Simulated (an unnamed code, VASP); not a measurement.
One calculation of Rb, two programs

Contents of INCAR:

```
ALGO = Normal
EDIFF = 1E-6
ENCUT = 520
GGA = CA
ISIF = 2
ISMEAR = -1
LASPH = T
LCHARG = T
LELF = T
LREAL = F
LVHAR = T
LWAVE = F
NBANDS = 16
NELM = 60
PREC = Accurate
SIGMA = 0.1
```

Contents of KPOINTS:

```
k-points
0
Gamma
  9 9 5
```

File POSCAR:

```
Rb
1.0
    4.9665516149      0.0000000000      0.0000000000
   -2.4832758075      4.3011598677      0.0000000000
    0.0000000000      0.0000000000      8.1895874289
Rb
2
Direct
    0.3333333333      0.6666666667      0.2500000000
    0.6666666667      0.3333333333      0.7500000000
```

Input for the unnamed code:

```yaml
crystal:
  lattice:
    - [4.9665516149, 0.0, 0.0]
    - [-2.4832758075, 4.3011598677, 0.0]
    - [0.0, 0.0, 8.1895874289]
  atoms:
    - { symbol: Rb, position: [0.3333333333, 0.6666666667, 0.25] }
    - { symbol: Rb, position: [0.6666666667, 0.3333333333, 0.75] }
hamiltonian:
  xc: lda
  pseudopotentials:
    kind: paw
    paw:
      Rb: "pseudopotentials/Rb.paw"
basis:
  ecutwfc: 420
  fft_grid_basis: typed
kpoints:
  mp_grid: { grid: [9, 9, 5], shift: [0, 0, 0] }
magnetization:
  spin_polarized: false
scf:
  occupations: { method: fermi_dirac, width: 0.1 }
  lower_state_search: "off"
output:
  stress: true
```

Alike in both runs: task single point; functional LDA; k mesh 9 × 9 × 5; occupations fermi-dirac, width 0.1 eV; no spin polarisation.

```csv
,VASP,unnamed code
version,VASP 6.6.1,unnamed code
potentials or method,"VASP PAW LDA potentials, release 64 (Rb_sv), cutoff 520 eV","plane waves (420 eV) with PAW, scalar-relativistic"
valence electrons in the cell,18,18
```

```tsv
	VASP	unnamed code	unnamed code less VASP
pressure (GPa)	-0.3	-0.3	0.00
```

LDA's correlation is that of Perdew and Zunger in VASP and of Perdew and Wang (1992) in the unnamed code.
